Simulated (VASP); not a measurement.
Write the native input for VASP 6.6.1 that does the following.

* Task: single point
* Functional: PBE
* Potentials or basis: VASP PAW PBE potentials, release 64 (Be, Te, S)
* Cutoff: 600 eV
* k mesh: 4 × 4 × 2
* Occupations: gaussian, width 0.15 eV
* Spin: no spin polarisation
* Dipole correction: no
* Further INCAR settings: ALGO = Normal; EDIFF = 1e-06; NBANDS = 21

The structure of Be3Te2S lies in POSCAR:

```
Be3Te2S
1.0
    3.4039765548      0.0000000000      0.0000000000
    0.0000000000      3.4039765548      0.0000000000
    0.0000000000      0.0000000000     11.0539469059
Be Te S
3 2 1
Direct
    0.0000000000      0.0000000000      0.6922249849
    0.0000000000      0.0000000000      0.2204057894
    0.5000000000      0.5000000000      0.8354859941
    0.0000000000      0.0000000000      0.9169899008
    0.5000000000      0.5000000000      0.6108393171
    0.5000000000      0.5000000000      0.2240559837
```

The cell was generated, and may not be a known phase.

These files were run (other wordings do the same):

INCAR

```
SYSTEM = Be3Te2S
  PREC = Accurate
  ENCUT = 600
  EDIFF = 1E-6
  ISMEAR = 0
  SIGMA = 0.15
  LREAL = .False.
  LASPH = .True.
  NELM = 120
  ALGO = Normal
  ISIF = 2
  LWAVE = .False.
  LCHARG = .True.
  GGA = PE
  LELF = .True.
  LVHAR = .True.
  NBANDS = 21
  GGA_COMPAT = .False.
```

KPOINTS

```
regular mesh
0
Gamma
  4 4 2
  0 0 0
```

Potentials or basis: VASP PAW PBE potentials, release 64 (Be, Te, S).

Run with:

```bash
$ cat potpaw_PBE.64/Be/POTCAR potpaw_PBE.64/Te/POTCAR potpaw_PBE.64/S/POTCAR > POTCAR
$ mpirun -np 1 vasp_std > vasp.out
```

Results of the run:

| Property | Result |
| --- | --- |
| Pressure | 0.1 GPa |
| Largest force | 0.030 eV/Å |
| Band gap on the k mesh | zero (bands 12 and 13 overlap by 1.56 eV) |

Caveat: the k points lie up to 0.46 Å⁻¹ apart, too coarse for converged energies and pressures of a metal; spin-orbit coupling is left out, which moves the levels of the heavy elements; this functional lacks dispersion, which binds layers or chains, so the pressure and a relaxed spacing across them are unreliable.

Wall time 32 s on 1 thread of Intel Xeon 8481C (shared host), peak memory 0.26 GiB.
